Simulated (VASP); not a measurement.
A run of VASP 6.6.1 is set up as follows.

INCAR

```
SYSTEM = MnO
ALGO     = Normal         ! electronic algorithm
EDIFF    = 1E-6           ! SCF threshold, eV
EDIFFG   = -0.04          ! ionic threshold
ENCUT    = 600            ! plane-wave cutoff, eV
GGA      = PE             ! functional
IBRION   = 2              ! ionic algorithm
ISIF     = 4              ! what is computed and relaxed
ISMEAR   = 0              ! smearing method
ISPIN    = 2              ! spin polarisation
LASPH    = .True.         ! aspherical terms in the spheres
LCHARG   = .False.        ! write CHGCAR
LDAU     = .True.         ! DFT+U
LDAUJ    = 0 0          
LDAUL    = 2 -1           ! shell
LDAUPRINT= 1            
LDAUTYPE = 2            
LDAUU    = 3.9 0          ! U, eV
LMAXMIX  = 4              ! l up to which the mixer works
LORBIT   = 11             ! projections on sites
LREAL    = .False.        ! projectors in reciprocal space
LWAVE    = .False.        ! write WAVECAR
MAGMOM   = 4.69 0         ! initial moments
NELM     = 150            ! most SCF steps
NSW      = 60             ! ionic steps
PREC     = Accurate       ! precision mode
SIGMA    = 0.05           ! smearing width, eV
```

File KPOINTS:

```
k-points
0
Gamma
  12 12 12
  0 0 0
```

File POSCAR:

```
MnO
1.0
    1.5746099994      0.9091015087      2.5304666694
   -1.5746099994      0.9091015087      2.5304666694
    0.0000000000     -1.8182030124      2.5304666712
Mn O
1 1
Direct
    1.0000000000      0.0000000000      0.0000000000
    0.5000000000      0.5000000000      0.5000000000
```

Potentials or basis: VASP PAW PBE potentials, release 64 (Mn_pv, O).

Command:

```bash
$ cat potpaw_PBE.64/Mn_pv/POTCAR potpaw_PBE.64/O/POTCAR > POTCAR
$ mpirun -np 1 vasp_std > vasp.out
```

Problem. What does it give for the band gap on the k mesh?

Solution. 0.23 eV (least direct gap 2.78 eV).

Problem. Estimate the net moment.

Solution. 5.00 μB per cell.

Final structure:
```
CELL_PARAMETERS angstrom
1.56575 0.90399 2.55919
-1.56575 0.90399 2.55919
0.00000 -1.80797 2.55919
ATOMIC_POSITIONS crystal
Mn 0.00000 0.00000 0.00000
O 0.50000 0.50000 0.50000
```

Caveat: a cell with one magnetic atom can't hold antiferromagnetic order, which such compounds often take. A k mesh can miss the band edges.

The PBE+U cell relaxation behind this (2 atoms in its input) took 5.4 min of wall time on one MPI rank of Intel Xeon Platinum 8488C (Sapphire Rapids). The host was shared, so the time is rough.
